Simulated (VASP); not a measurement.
# MgO: relaxation of cell and atoms with LDA

MgO:

```
Mg O
1.0
     0.00000    2.10600    2.10600
     2.10600    0.00000    2.10600
     2.10600    2.10600    0.00000
Mg O
1 1
Direct
  0.00000 0.00000 0.00000
  0.50000 0.50000 0.50000
```

```json
{
 "Program": "VASP 6.6.1",
 "Task": "relaxation of cell and atoms",
 "Functional": "LDA",
 "Potentials or basis": "VASP PAW LDA potentials, release 64 (Mg_sv, O)",
 "Cutoff": "840 eV",
 "k mesh": "8 × 8 × 8",
 "Occupations": "gaussian, width 0.02 eV",
 "Spin": "no spin polarisation",
 "Dipole correction": "no",
 "Further INCAR settings": "ALGO = Normal; EDIFF = 1e-07; IBRION = 2; EDIFFG = -0.002; NSW = 100; ISIF = 3"
}
```

```
Relaxed volume                        : 9.03 Å³/atom
Relaxed cell                          : a = 2.945 Å, b = 2.945 Å, c = 2.945 Å, α = 60.00°, β = 60.00°, γ = 60.00°
Space group after relaxing (to 0.1 Å) : Fm-3m (No. 225)
Energy gained by relaxing             : 5.4 meV/atom
Ionic steps                           : 3
Pressure after relaxing               : 0.0 GPa
Band gap on the k mesh                : 5.00 eV
```

The path:
```tsv
step	energy change (eV)	largest force (eV/Å)	pressure (GPa)	volume (Å³)
1	0.0000	0.0000	-5.54	18.68
2	-0.0089	0.0000	2.47	17.82
3	-0.0108	0.0000	0.00	18.07
```

Final structure:
```yaml
crystal:
  lattice:
    - [0.00000, 2.08272, 2.08272]
    - [2.08272, 0.00000, 2.08272]
    - [2.08272, 2.08272, 0.00000]
  atoms:
    - { symbol: Mg, position: [0.00000, 0.00000, 0.00000] }
    - { symbol: O, position: [0.50000, 0.50000, 0.50000] }
```

Levels at points of the mesh, in eV from the valence-band top:
```
           k point  band 4  band 5  band 6  band 7  band 8  band 9  band 10  band 11  band 12
(0.00, 0.00, 0.00)  -38.68  -17.16    0.00    0.00    0.00    5.00    15.71    15.71    15.71
(0.50, 0.00, 0.00)  -38.70  -15.69   -4.84   -0.71   -0.71    7.95    12.79    16.35    16.35
(0.50, 0.50, 0.00)  -38.72  -15.45   -4.26   -1.41   -1.41    8.93    10.09    13.25    19.15
```

Wall time 23 s on 1 thread of AMD EPYC 7R13 Processor (Zen 3) (shared host), peak memory 0.11 GiB.
